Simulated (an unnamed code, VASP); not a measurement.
**GaAs: VASP beside the unnamed code**

```
Ga As
1.0
     0.00000    2.71917    2.89573
     2.71917    0.00000    2.89573
     2.71917    2.71917    0.00000
Ga As
1 1
Direct
  0.00000 0.00000 0.00000
  0.25000 0.25000 0.25000
```

Change from the starting cell: strained cell.

Alike in both runs: functional PBEsol; k mesh 10 × 10 × 10; occupations gaussian, width 0.02 eV; no spin polarisation.

The unnamed code relaxed the structure, and its values are those at the end. VASP's run is a single point on that final structure, the one shown.

```csv
,VASP,unnamed code
version,VASP 6.6.1,unnamed code
potentials or method,"VASP PAW PBE potentials, release 64 (Ga_d, As)","scalar-relativistic, plane waves, PAW"
plane-wave cutoff (eV),500,420
valence electrons in the cell,18,28
```

VASP gave:

* gap on the k mesh at the Fermi level (eV): 0.69
* least direct gap on the mesh (eV): 0.69
* pressure (GPa): 4.6

**Question.** Which values does the unnamed code return?

**Answer.** gap on the k mesh at the Fermi level (eV): 0.68; least direct gap on the mesh (eV): 0.68; pressure (GPa): 4.4.

VASP's potentials were made for PBE, not for PBEsol. The functional is the same, so the differences come from potentials, cutoffs and numerics. VASP's potentials hold 18 valence electrons a cell and the unnamed code's 28, so a difference there can come from the potentials and not from the codes. The unnamed code's warnings: stress scf threshold loose.

Cost of the runs:

|  | VASP | unnamed code |
| --- | --- | --- |
| wall time | not given | 3.1 s |
| run on | 1 core | 4 threads |
| processor | Intel Xeon 8259CL | AMD EPYC 7R43 (Zen 3) |
| launch command | `mpirun -np 1 vasp_std > vasp.out` | `dft run input.yaml --threads 4 --pin off --max-ram 8192MiB --backend cpu --events-out ev --progress --plain --runs-dir out` |

Each time is that of a single run on a shared host, so it is rough. The unnamed code's time covers its whole relaxation. The unnamed code was a development build. These times show the scale of the cost.
